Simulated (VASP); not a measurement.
Write the native input for VASP 6.6.1 that does the following.

* Task: single point
* Functional: PBE
* Dispersion: D3(BJ)
* Potentials or basis: VASP PAW PBE potentials, release 64 (Zn, O)
* Cutoff: 520 eV
* k mesh: 9 × 9 × 1
* Occupations: gaussian, width 0.02 eV
* Spin: no spin polarisation
* Dipole correction: yes
* Further INCAR settings: ALGO = Normal; EDIFF = 1e-06; NBANDS = 16; NELMDL = -8

The structure of ZnO lies in POSCAR:

```
ZnO
1.0
    3.3610000000      0.0000000000      0.0000000000
   -1.6805000000      2.9107113821      0.0000000000
    0.0000000000      0.0000000000     28.0000000000
Zn O
1 1
Direct
    0.3333333333      0.6666666667      0.5051071429
    0.6666666667      0.3333333333      0.4948928571
```

The input as run:

INCAR

```
PREC     = Accurate       # precision mode
ENCUT    = 520            # plane-wave cutoff, eV
EDIFF    = 1E-6           # SCF threshold, eV
ISMEAR   = 0              # smearing method
SIGMA    = 0.02           # smearing width, eV
LREAL    = False          # projectors in reciprocal space
LASPH    = True           # aspherical terms in the spheres
NELM     = 120            # most SCF steps
ALGO     = Normal         # electronic algorithm
ISIF     = 2              # what is computed and relaxed
LWAVE    = False          # write WAVECAR
LCHARG   = True           # write CHGCAR
LDIPOL   = True         
IDIPOL   = 3            
DIPOL    = 0.5 0.5 0.500
GGA      = PE             # functional
IVDW     = 12             # dispersion correction
LELF     = True           # ELF
LVHAR    = True         
LVACPOTAV= True         
NBANDS   = 16             # bands
GGA_COMPAT= False        
NELMDL   = -8
```

KPOINTS

```
regular mesh
0
Gamma
  9 9 1
```

Potentials or basis: VASP PAW PBE potentials, release 64 (Zn, O).

Launch:

```bash
$ cat potpaw_PBE.64/Zn/POTCAR potpaw_PBE.64/O/POTCAR > POTCAR
$ mpirun -np 1 vasp_std > vasp.out
```

It gave:

| Item | Value |
| --- | --- |
| Largest force | 0.982 eV/Å |
| Band gap on the k mesh | 1.55 eV |
| Dispersion energy per atom | -0.077 eV |

It took 2.4 min on 1 thread of Intel Xeon 8481C (shared host), peak memory 0.41 GiB.
